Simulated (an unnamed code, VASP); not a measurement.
## Two plane-wave programs on Be3TeF4

POSCAR

```
Be3TeF4
1.0
    4.5193960000      0.0000000000      0.0000000000
    1.9629320000      5.4830331000      0.0000000000
    1.9972005000      0.9290273000      5.6757144000
Be Te F
3 1 4
Direct
    0.1398960000      0.6376760000      0.1619850000
    0.8951650000      0.0172540000      0.4515730000
    0.6051680000      0.9078320000      0.9695180000
    0.3897040000      0.1905760000      0.2673900000
    0.8445080000      0.6708510000      0.0710860000
    0.7659830000      0.0259140000      0.7172390000
    0.3369380000      0.8014430000      0.9630340000
    0.0226370000      0.7484530000      0.3981750000
```

The input INCAR.step1:

```
PREC = Accurate
ENCUT = 520
ISMEAR = 0
SIGMA = 0.02
LREAL = False
LASPH = True
NELM = 60
NBANDS = 30
GGA = PE
ALGO = Normal
EDIFF = 1E-4
LWAVE = True
LCHARG = False
```

File INCAR.step2:

```
PREC = Accurate
ENCUT = 520
EDIFF = 1E-6
ISMEAR = 0
SIGMA = 0.02
LREAL = False
LASPH = True
NELM = 60
ALGO = Normal
ISIF = 2
LWAVE = False
LCHARG = False
METAGGA = R2SCAN
LMIXTAU = True
NBANDS = 30
ISTART = 1
```

KPOINTS

```
regular mesh
0
Gamma
  6 4 4
```

Input for the unnamed code:

```yaml
crystal:
  lattice:
    - [4.519396, 0.0, 0.0]
    - [1.962932, 5.4830331, 0.0]
    - [1.9972005, 0.9290273, 5.6757144]
  atoms:
    - { symbol: Be, position: [0.139896, 0.637676, 0.161985] }
    - { symbol: Be, position: [0.895165, 0.017254, 0.451573] }
    - { symbol: Be, position: [0.605168, 0.907832, 0.969518] }
    - { symbol: Te, position: [0.389704, 0.190576, 0.26739] }
    - { symbol: F, position: [0.844508, 0.670851, 0.071086] }
    - { symbol: F, position: [0.765983, 0.025914, 0.717239] }
    - { symbol: F, position: [0.336938, 0.801443, 0.963034] }
    - { symbol: F, position: [0.022637, 0.748453, 0.398175] }
basis:
  ecutwfc: 500
kpoints:
  mp_grid: { grid: [6, 4, 4] }
  band_path:
    path:
      - [[0.0, 0.0, 0.0], [0.0, 0.0, -0.5]]
      - [[0.0, -0.5, 0.0], [0.0, 0.0, 0.0], [-0.5, 0.0, 0.0]]
      - [[-0.5, -0.5, -0.5], [0.0, 0.0, 0.0], [-0.5, -0.5, 0.0]]
      - [[-0.5, 0.0, -0.5], [0.0, 0.0, 0.0], [0.0, -0.5, -0.5]]
    npoints: 14
hamiltonian:
  xc: r2scan
scf:
  occupations: { method: gaussian, width: 0.02 }
  n_extra_bands: 20
output:
  forces: true
  stress: true
  eigenvalues: true
  populations: true
  dos: { projected: true, de: 0.02, nscf_kmesh: { grid: [9, 6, 6] } }
  bader: true
  write_density: true
  write_potential: true
  elf: true
  volumetric_format: npy
```

Alike in both runs: task single point; functional r2SCAN; k mesh 6 × 4 × 4; occupations gaussian, width 0.02 eV; no spin polarisation.

```csv
,VASP,unnamed code
version,VASP 6.6.1,unnamed code
potentials or method,"VASP PAW PBE potentials, release 64 (Be, Te, F)","scalar-relativistic, plane waves, PAW"
plane-wave cutoff (eV),520,500
valence electrons in the cell,40,50
```

```csv
,VASP,unnamed code,unnamed code less VASP
gap on the k mesh at the Fermi level (eV),4.38,4.39,+0.009
least direct gap on the mesh (eV),4.38,4.39,+0.009
pressure (GPa),-1.5,-1.7,-0.16
"traceless stress, the component that is largest in VASP (GPa)",0.30,0.31,+0.007
rms of the force components (eV/Å),0.089,0.102,+0.0131
```

VASP's potentials were made for PBE, not for r2SCAN. Atom by atom the forces differ by 0.024 eV/Å (rms over components). VASP's potentials hold 40 valence electrons a cell and the unnamed code's 50, so a difference there can come from the potentials and not from the codes.

Spin-orbit coupling is off throughout.

How long it took:

- unnamed code: 93 s of wall time on 4 threads of an Arm Neoverse V2, started by `dft run input.yaml --threads 4 --pin off --max-ram 8192MiB --backend cpu --events-out ev --progress --plain --runs-dir out`.

Each time is that of a single run on a host shared with other jobs, which can slow it. A time includes anything else that the run computed. The unnamed code was a development build. These times show the scale of the cost.
